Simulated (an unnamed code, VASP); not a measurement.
# Two plane-wave programs on Be3BiSb

```
CELL_PARAMETERS angstrom
4.78609 0.00000 0.00000
0.00000 4.78609 0.00000
0.00000 0.00000 4.78609
ATOMIC_POSITIONS crystal
Bi 0.00000 0.00000 0.00000
Sb 0.50000 0.50000 0.50000
Be 0.50000 0.50000 0.00000
Be 0.50000 0.00000 0.50000
Be 0.00000 0.50000 0.50000
```

Alike in both runs: task single point; functional PBEsol; k mesh 4 × 4 × 4; occupations gaussian, width 0.05 eV; no spin polarisation.

```csv
,VASP,unnamed code
version,VASP 6.6.1,unnamed code
potentials or method,"VASP PAW PBE potentials, release 64 (Bi_d, Sb, Be)","scalar-relativistic, plane waves, PAW"
plane-wave cutoff (eV),600,420
valence electrons in the cell,26,36
```

```tsv
	VASP	unnamed code	unnamed code less VASP
gap on the k mesh at the Fermi level (eV)	none	none	-
pressure (GPa)	-3.6	-3.9	-0.33
```

VASP's potentials were made for PBE, not for PBEsol. A gap of «none» marks a metal or a gap that the smearing closes. With one functional, cell and mesh, what is left measures potentials, basis and numerics. VASP's potentials hold 26 valence electrons a cell and the unnamed code's 36, so a difference there can come from the potentials and not from the codes.

Spin-orbit coupling is off throughout.

Cost of the runs:

|  | VASP | unnamed code |
| --- | --- | --- |
| wall time | not given | 4.3 s |
| run on | 1 core | 1 thread |
| processor | Intel Xeon 8259CL | Arm Neoverse N1 |
| launch command | `mpirun -np 1 vasp_std > vasp.out` | `dft run input.yaml --threads 1 --pin off --max-ram 1228MiB --backend cpu --events-out ev --progress --plain --runs-dir out` |

Each time is that of a single run on a host shared with other jobs, which can slow it. A time includes anything else that the run computed. The unnamed code was a development build. These times show the scale of the cost.
